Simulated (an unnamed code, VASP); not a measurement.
## Two plane-wave programs on Cd2TeO

```xyz
4
Lattice="4.2468 0.0000 0.0000 0.0000 4.2468 0.0000 0.0000 0.0000 5.4542" Properties=species:S:1:pos:R:3 pbc="T T T"
O     0.0000    0.0000    0.0000
Cd    0.0000    2.1234    4.5809
Cd    2.1234    0.0000    0.8732
Te    2.1234    2.1234    2.7271
```

Alike in both runs: task single point; functional r2SCAN; k mesh 6 × 6 × 4; occupations fermi-dirac, width 0.02 eV; no spin polarisation.

|  | VASP | unnamed code |
| --- | --- | --- |
| version | VASP 6.6.1 | unnamed code |
| potentials or method | VASP PAW PBE potentials, release 64 (O, Cd, Te) | plane waves, PAW |
| plane-wave cutoff (eV) | 520 | 500 |
| valence electrons in the cell | 36 | 62 |

VASP gave:

| Item | Value |
| --- | --- |
| pressure (GPa) | -1.4 |
| rms of the force components (eV/Å) | 0.036 |

Task: Estimate the unnamed code's values.

Result: Pressure (GPa): -1.8; rms of the force components (eV/Å): 0.018.

VASP's potentials were made for PBE, not for r2SCAN. VASP's potentials hold 36 valence electrons a cell and the unnamed code's 62, so a difference there can come from the potentials and not from the codes.

Spin-orbit coupling is off throughout.

Time and hardware:

|  | VASP | unnamed code |
| --- | --- | --- |
| wall time | not given | 8.5 s |
| run on | 1 core | 2 threads |
| processor | AMD EPYC 9R45 (Zen 5) | Arm Neoverse V2 |
| launch command | `mpirun -np 1 vasp_std > vasp.out` | `dft run input.yaml --threads 2 --pin off --max-ram 2764MiB --backend cpu --events-out ev --progress --plain --runs-dir out` |

Each run was timed once on a shared host, so it is rough. A run may also have computed things that aren't shown. The unnamed code was a development build.
